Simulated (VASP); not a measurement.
Er3Se:

```xyz
8
Lattice="6.1306 0.0000 0.0000 0.0000 6.1306 0.0000 0.0000 0.0000 6.1306" Properties=species:S:1:pos:R:3 pbc="T T T"
Er    1.5326    0.0000    3.0653
Er    3.0653    4.5979    0.0000
Er    4.5979    0.0000    3.0653
Er    3.0653    1.5326    0.0000
Er    0.0000    3.0653    4.5979
Er    0.0000    3.0653    1.5326
Se    0.0000    0.0000    0.0000
Se    3.0653    3.0653    3.0653
```

The cell was built from a structure type or drawn by symmetry, and may not be a known phase.

* Program: VASP 6.6.1
* Task: relaxation of cell and atoms
* Functional: PBE
* Potentials or basis: VASP PAW PBE potentials, release 64 (Er_3, Se), 4f in core
* Cutoff: 500 eV
* k mesh: 6 × 6 × 6
* Occupations: gaussian, width 0.1 eV
* Spin: no spin polarisation

At the start: pressure -3.1 GPa; volume 28.80 Å³/atom.

Question: Where does the relaxation end?

Answer: Over 3 steps the energy falls by 20.4 meV/atom and the volume is 26.79 Å³/atom (-7.0 %); space group Pm-3n (No. 223, to 0.1 Å) before and after.

Step by step:
| step | energy change (eV) | largest force (eV/Å) | pressure (GPa) | volume (Å³) |
| --- | --- | --- | --- | --- |
| 1 | 0.0000 | 0.0000 | -3.08 | 230.41 |
| 2 | -0.1608 | 0.0000 | 0.45 | 212.41 |
| 3 | -0.1634 | 0.0000 | 0.01 | 214.31 |

Final structure:
```
Er Se
1.0
     5.98435    0.00000    0.00000
     0.00000    5.98435    0.00000
     0.00000    0.00000    5.98435
Er Se
6 2
Cartesian
  1.4961 0.0000 2.9922
  2.9922 4.4883 0.0000
  4.4883 0.0000 2.9922
  2.9922 1.4961 0.0000
  0.0000 2.9922 4.4883
  0.0000 2.9922 1.4961
  0.0000 0.0000 0.0000
  2.9922 2.9922 2.9922
```

Caveat: the run has no spin polarisation.

Timing: the PBE cell relaxation behind this (8 atoms in its input) took 6.3 min of wall time on one MPI rank of AMD EPYC 9R45 (Zen 5). Command: `mpirun -np 1 vasp_std > vasp.out`. The host was shared, so the time is rough.
